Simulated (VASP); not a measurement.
# Y2BN3 (R-3m) in VASP: single point with PBE

Aim: the single point of Y2BN3 with PBE.

All numbers are computed with VASP 6.6.1; they aren't measurements. Logs are shortened: lines on timing, memory, paths and dates and some standing lists are left out, and cuts for length are marked.

## (1) The cell of the first run

It takes space group R-3m (No. 166, trigonal). Conventional cell: a = 5.806 Å, b = 5.806 Å, c = 12.165 Å, α = 90.00°, β = 90.00°, γ = 120.00°. Within 2.8 Å of Y (site symmetry 3m) lie 3 N at 2.13 Å and 1 B at 2.74 Å. Within 3.6 Å of B (site symmetry -3m) lie 8 Y at 2.74 to 3.60 Å and 6 N at 2.90 Å. Within 3.0 Å of N (site symmetry 2/m) lie 2 Y at 2.13 Å and 2 B at 2.90 Å and 4 N at 2.90 Å.

The cell was generated, and may not be a known phase.

## (2) Single point, PBE

INCAR reads:

```
SYSTEM = Y2BN3
ALGO = Normal
EDIFF = 1E-6
ENCUT = 600
GGA = PE
GGA_COMPAT = .FALSE.
ISIF = 2
ISMEAR = 0
LASPH = .TRUE.
LCHARG = .FALSE.
LREAL = .FALSE.
LWAVE = .FALSE.
NBANDS = 29
NELM = 120
PREC = Accurate
SIGMA = 0.15
```

KPOINTS reads:

```
k-points
0
G
  3 3 3
  0 0 0
```

POSCAR reads:

```
Y2BN3
1.0
    2.9030758266      1.6760916100      4.0550074925
   -2.9030758266      1.6760916100      4.0550074925
    0.0000000000     -3.3521832199      4.0550074925
Y B N
2 1 3
Direct
    0.7744149914      0.7744149914      0.7744149914
    0.2255850086      0.2255850086      0.2255850086
    0.0000000000      0.0000000000      0.0000000000
    0.5000000000      0.5000000000      0.0000000000
    0.0000000000      0.5000000000      0.5000000000
    0.5000000000      0.0000000000      0.5000000000
```

Potentials or basis: VASP PAW PBE potentials, release 64 (Y_sv, B, N).

Launch:

```sh
$ cat potpaw_PBE.64/Y_sv/POTCAR potpaw_PBE.64/B/POTCAR potpaw_PBE.64/N/POTCAR > POTCAR
$ mpirun -np 1 vasp_std > vasp.out
```

OUTCAR:

```text
SYSTEM = Y2BN3
   EDIFF = 1E-6
   ENCUT = 600
   GGA = PE
   ISIF = 2
   ISMEAR = 0
   LASPH = .TRUE.
   LREAL = .FALSE.
   NELM = 120
   PREC = Accurate

 ion  position               nearest neighbor table
   1  0.774  0.774  0.774-   5 2.13   6 2.13   4 2.13   3 2.74   2 3.65   2 3.65   2 3.65   2 4.26
                             2 4.26   2 4.26
   2  0.226  0.226  0.226-   5 2.13   6 2.13   4 2.13   3 2.74   1 3.65   1 3.65   1 3.65   1 4.26
                             1 4.26   1 4.26
   3  0.000  0.000  0.000-   1 2.74   2 2.74
   4  0.500  0.500  0.000-   1 2.13   2 2.13
   5  0.000  0.500  0.500-   1 2.13   2 2.13
   6  0.500  0.000  0.500-   1 2.13   2 2.13

  LATTYP: Found a trigonal (rhomboedric) cell.
 ALAT       =     5.2611993029
 COS(alpha) =     0.3910561526

  Lattice vectors:

 A1 = (   2.9030758266,   1.6760916100,   4.0550074925)
 A2 = (  -2.9030758266,   1.6760916100,   4.0550074925)
 A3 = (   0.0000000000,  -3.3521832199,   4.0550074925)

Analysis of symmetry for initial positions (statically):
=====================================================================
 Subroutine PRICEL returns:
 Original cell was already a primitive cell.

 Routine SETGRP: Setting up the symmetry group for a
 trigonal (rhombohedral) supercell.

 Subroutine GETGRP returns: Found 12 space group operations
 (whereof 12 operations were pure point group operations)
 out of a pool of 12 trial point group operations.

The static configuration has the point symmetry D_3d.

Analysis of symmetry for dynamics (positions and initial velocities):
=====================================================================
 Subroutine PRICEL returns:
 Original cell was already a primitive cell.

 Routine SETGRP: Setting up the symmetry group for a
 trigonal (rhombohedral) supercell.

 Subroutine GETGRP returns: Found 12 space group operations
 (whereof 12 operations were pure point group operations)
 out of a pool of 12 trial point group operations.

The dynamic configuration has the point symmetry D_3d.

 Subroutine INISYM returns: Found 12 space group operations
 (whereof 12 operations are pure point group operations),
 and found     1 'primitive' translations

----------------------------------------------------------------------------------------

[... 81 lines left out ...]
   EDIFF  = 0.1E-05   stopping-criterion for ELM
   LREAL  =      F    real-space projection
   EDIFFG = 0.1E-04   stopping-criterion for IOM
   NSW    =      0    number of steps for IOM
   IBRION =     -1    ionic relax: 0-MD 1-quasi-New 2-CG
   NFREE  =      0    steps in history (QN), initial steepest desc. (CG)
   ISIF   =      2    stress and relaxation
   ISYM   =      2    0-nonsym 1-usesym 2-fastsym
   POTIM  = 0.5000    time-step for ionic-motion
   TEBEG  =    0.0;   TEEND  =   0.0 temperature during run
   PSTRESS=    0.0 pullay stress
   NELECT =      40.0000    total number of electrons
   NUPDOWN=      -1.0000    fix difference up-down
   EMIN   =  10.00;   EMAX   =-10.00  energy-range for DOS
   EFERMI =   0.00;   METHOD = LEGACY
   ISMEAR =     0;   SIGMA  =   0.15  broadening in eV -4-tet -1-fermi 0-gaus
   EFERMI_NEDOS =   21; number of points for ismear=-14 and -15
   IALGO  =     38    algorithm
   IMIX   =      4    mixing-type and parameters
     AMIX     =   0.40;   BMIX     =  1.00
     AMIX_MAG =   1.60;   BMIX_MAG =  1.00
  volume/ion in A,a.u.               =      19.73       133.15
  Fermi-wavevector in a.u.,A,eV,Ry     =   1.140237  2.154736 17.689486  1.300141
  Thomas-Fermi vector in A             =   2.276939
   LORBIT       =      0    0 simple, 1 ext, 2 COOP (PROOUT), +10 PAW based schemes
   GGA     = PE    functional components
   LHFCALC =     F    Hartree Fock is set to
   AEXX    =    0.0000 exact exchange contribution
   IVDW    =     0    specifies the selected vdW correction
   LEPSILON=     F    determine dielectric tensor
   LRPA    =     F    only Hartree local field effects (RPA)
 non-spin polarized calculation
 Gauss-broadening in eV      SIGMA  =   0.15
  energy-cutoff  :      600.00
  volume of cell :      118.39
 maximum number of plane-waves:      3971
 NGX is ok and might be reduce to    42

 number of electron      39.9999999 magnetization

 Free energy of the ion-electron system (eV)
  ---------------------------------------------------
  ext. energy  EPLUGINS =         0.00000000
  ---------------------------------------------------
  free energy    TOTEN  =       -37.85076083 eV

  energy without entropy =      -37.79334727  energy(sigma->0) =      -37.82205405

 E-fermi :   0.8245     XC(G=0):  -8.9162

 val. band max:        0.8149903734   @ k =   0.3333   0.3333  -0.0000
 cond. band min:       1.1453147541   @ k =  -0.3333   0.3333   0.0000
 fundamental gap:      0.3303243806
 Fermi energy:         0.8245468525

 k-point     1 :       0.0000    0.0000    0.0000
  band No.  band energies     occupation
      1     -39.7292      2.00000
      2     -39.6937      2.00000
      3     -20.1508      2.00000
      4     -20.1508      2.00000
      5     -20.0824      2.00000
      6     -19.8894      2.00000
[... 181 lines left out ...]
     28       6.2143      0.00000
     29       6.2197      0.00000

------------------------ aborting loop because EDIFF is reached ----------------------------------------

  FORCE on cell =-STRESS in cart. coord.  units (eV):
  Direction    XX          YY          ZZ          XY          YZ          ZX
  --------------------------------------------------------------------------------------
  -------------------------------------------------------------------------------------
  Total       -0.1300054     -0.1300054      0.3884697      0.0000000      0.0000000      0.0000000
  in kB       -1.7594344     -1.7594344      5.2573714      0.0000000      0.0000000      0.0000000
  external PRESSURE =       0.5795009 kB  Pullay stress =       0.0000000 kB

 VOLUME and BASIS-vectors are now :
 -----------------------------------------------------------------------------
  energy-cutoff  :      600.00
  volume of cell :      118.39
      direct lattice vectors                 reciprocal lattice vectors
     2.903075827  1.676091610  4.055007492     0.172231120  0.099437683  0.082202890
    -2.903075827  1.676091610  4.055007492    -0.172231120  0.099437683  0.082202890
     0.000000000 -3.352183220  4.055007492     0.000000000 -0.198875367  0.082202890

 POSITION                                       TOTAL-FORCE (eV/Angst)
 -----------------------------------------------------------------------------------
      0.00000      0.00000      9.42078         0.000000     -0.000000     -0.001817
      0.00000      0.00000      2.74425         0.000000      0.000000      0.001817
      0.00000      0.00000      0.00000         0.000000     -0.000000     -0.000000
      0.00000      1.67609      4.05501        -0.000000     -0.000000      0.000000
     -1.45154     -0.83805      4.05501        -0.000000     -0.000000      0.000000
      1.45154     -0.83805      4.05501        -0.000000     -0.000000     -0.000000
 -----------------------------------------------------------------------------------
    total drift:                               -0.000000      0.000000      0.000000

  FREE ENERGIE OF THE ION-ELECTRON SYSTEM (eV)
  ---------------------------------------------------
  free  energy   TOTEN  =       -37.8507608341 eV

  energy  without entropy=      -37.7933472676  energy(sigma->0) =      -37.82205405
```

Wall time 72 s (1 thread of Intel Xeon 8481C, shared host); peak memory 0.27 GiB.

Results:

- Free energy: -37.8508 eV
- Pressure: 0.1 GPa
- Band gap on the k mesh: zero (bands 20 and 21 overlap by 0.65 eV)

Stress tensor (GPa, compression positive):
```
-0.18  0.00  0.00
 0.00 -0.18  0.00
 0.00  0.00  0.53
```

Levels at points of the mesh, in eV from the Fermi level:
| k point | band 17 | band 18 | band 19 | band 20 | band 21 | band 22 | band 23 | band 24 |
| --- | --- | --- | --- | --- | --- | --- | --- | --- |
| (0.00, 0.00, 0.00) | -1.39 | -0.70 | 0.57 | 0.57 | 0.65 | 0.80 | 2.79 | 3.17 |

Caveat: the k points lie up to 0.45 Å⁻¹ apart, too coarse for converged energies and pressures of a metal.

The gap in the log of VASP goes by the Fermi energy; the results here count the filled bands.